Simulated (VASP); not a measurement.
MoSeO: single point with r2SCAN

The system is MoSeO, a slab with vacuum.

```xyz
3
Lattice="3.1195 0.0000 0.0000 -1.5598 2.7016 0.0000 0.0000 0.0000 29.7142" Properties=species:S:1:pos:R:3 pbc="T T T"
Mo    0.0000    0.0000    9.2606
O     0.0000    1.8011   10.2601
Se    1.5598    0.9005    7.4793
```

```yaml
Program: VASP 6.6.1
Task: single point
Functional: r2SCAN
Potentials_or_basis: VASP PAW PBE potentials, release 64 (Mo_sv, O, Se)
Cutoff: 520 eV
k_mesh: 12 × 12 × 1
Occupations: fermi-dirac, width 0.02 eV
Spin: no spin polarisation
```

| Item | Value |
| --- | --- |
| Largest force | 0.061 eV/Å |
| Band gap on the k mesh | zero (bands 13 and 14 overlap by 0.15 eV) |
| Work function of the upper face | 5.73 eV |
| Work function of the lower face | 4.39 eV |

Forces in eV/Å, atoms in the order of the input:
```
Mo   0.000  0.000 -0.017
O    0.000  0.000  0.061
Se   0.000  0.000 -0.043
```

Levels at points of the mesh, in eV from the Fermi level:
| k point | band 11 | band 12 | band 13 | band 14 | band 15 | band 16 |
| --- | --- | --- | --- | --- | --- | --- |
| (0.00, 0.00, 0.00) | -0.77 | -0.77 | -0.15 | -0.15 | 0.08 | 4.01 |
| (0.50, 0.00, 0.00) | -3.91 | -2.03 | -1.09 | 1.12 | 1.22 | 3.77 |

Run time: 4.6 min on 1 thread of Intel(R) Xeon(R) 6975P-C (Granite Rapids), with other jobs on the host, peak memory 0.46 GiB.

Caveat: the PAW data sets were made with another functional, which shifts forces and pressure a little.
